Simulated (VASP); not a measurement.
RbLi15O8 (a cell with a defect): single point with PBE

The system is RbLi15O8 (a cell with a defect).

```
CELL_PARAMETERS angstrom
0.00000 4.65371 4.65371
4.65371 0.00000 4.65371
4.65371 4.65371 0.00000
ATOMIC_POSITIONS crystal
Rb 0.37500 0.37500 0.37500
Li 0.38519 0.38519 0.86481
Li 0.38519 0.86481 0.38519
Li 0.38519 0.86481 0.86481
Li 0.86481 0.38519 0.38519
Li 0.86481 0.38519 0.86481
Li 0.86481 0.86481 0.38519
Li 0.87500 0.87500 0.87500
Li 0.12500 0.12500 0.12500
Li 0.11092 0.11092 0.63908
Li 0.11092 0.63908 0.11092
Li 0.11092 0.63908 0.63908
Li 0.63908 0.11092 0.11092
Li 0.63908 0.11092 0.63908
Li 0.63908 0.63908 0.11092
Li 0.62500 0.62500 0.62500
O 0.99898 0.99898 0.99898
O 0.99898 0.99898 0.50305
O 0.99898 0.50305 0.99898
O 0.95093 0.51636 0.51636
O 0.50305 0.99898 0.99898
O 0.51636 0.95093 0.51636
O 0.51636 0.51636 0.95093
O 0.51636 0.51636 0.51636
```

```
Program             : VASP 6.6.1
Task                : single point
Functional          : PBE
Potentials or basis : VASP PAW PBE potentials, release 64 (Rb_sv, Li_sv, O)
Cutoff              : 650 eV
k mesh              : 4 × 4 × 4
Occupations         : fermi-dirac, width 0.01 eV
Spin                : no spin polarisation
```

The pressure is 12.8 GPa, the largest force is 0.043 eV/Å and the band gap on the k mesh is 4.25 eV.

Forces on the atoms (eV/Å):
```
Rb   0.000  0.000  0.000
Li   0.000  0.000 -0.043
Li   0.000 -0.043  0.000
Li   0.043  0.000  0.000
Li  -0.043  0.000  0.000
Li   0.000  0.043  0.000
Li   0.000  0.000  0.043
Li   0.000  0.000  0.000
Li   0.000  0.000  0.000
Li   0.000  0.000  0.038
Li   0.000  0.038  0.000
Li  -0.038  0.000  0.000
Li   0.038  0.000  0.000
Li   0.000 -0.038  0.000
Li   0.000  0.000 -0.038
Li   0.000  0.000  0.000
O   -0.014 -0.014 -0.014
O    0.014  0.014 -0.014
O    0.014 -0.014  0.014
O    0.016 -0.016 -0.016
O   -0.014  0.014  0.014
O   -0.016  0.016 -0.016
O   -0.016 -0.016  0.016
O    0.016  0.016  0.016
```

Levels at points of the mesh, in eV from the valence-band top:
| k point | band 48 | band 49 | band 50 | band 51 | band 52 | band 53 | band 54 | band 55 |
| --- | --- | --- | --- | --- | --- | --- | --- | --- |
| (0.00, 0.00, 0.00) | -1.21 | -0.51 | -0.51 | -0.51 | 4.25 | 4.38 | 4.38 | 4.38 |
| (0.50, 0.00, 0.00) | -1.20 | -0.31 | -0.21 | -0.21 | 5.21 | 5.44 | 5.71 | 5.71 |
| (0.50, 0.50, 0.00) | -0.97 | -0.80 | 0.00 | 0.00 | 5.07 | 5.15 | 6.04 | 6.04 |

It took 4.1 min on 1 thread of Intel(R) Xeon(R) Platinum 8375C CPU @ 2.90GHz (Ice Lake), with other jobs on the host, peak memory 0.5 GiB.
